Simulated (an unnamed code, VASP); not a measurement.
# BaTiO3: VASP beside the unnamed code

```xyz
5
Lattice="4.0713 0.0000 0.0000 0.0000 4.0713 0.0000 0.0000 0.0000 5.0356" Properties=species:S:1:pos:R:3 pbc="T T T"
Ba    0.0000    0.0000    0.0000
Ti    2.0357    2.0357    2.5178
O     0.0000    2.0357    2.5178
O     2.0357    0.0000    2.5178
O     0.0000    0.0000    2.5178
```

Alike in both runs: task single point; functional r2SCAN; k mesh 6 × 6 × 4; occupations fermi-dirac, width 0.05 eV; no spin polarisation.

|  | VASP | unnamed code |
| --- | --- | --- |
| version | VASP 6.6.1 | unnamed code |
| potentials or method | VASP PAW PBE potentials, release 64 (Ba_sv, Ti_sv, O), cutoff 660 eV | plane waves, PAW |
| valence electrons in the cell | 40 | 40 |

|  | VASP | unnamed code | unnamed code less VASP |
| --- | --- | --- | --- |
| pressure (GPa) | 0.2 | -0.9 | -1.09 |
| traceless stress, the component that is largest in VASP (GPa) | -1.29 | -2.77 | -1.478 |

VASP's potentials were made for PBE, not for r2SCAN.

Neither program's run includes spin-orbit coupling.
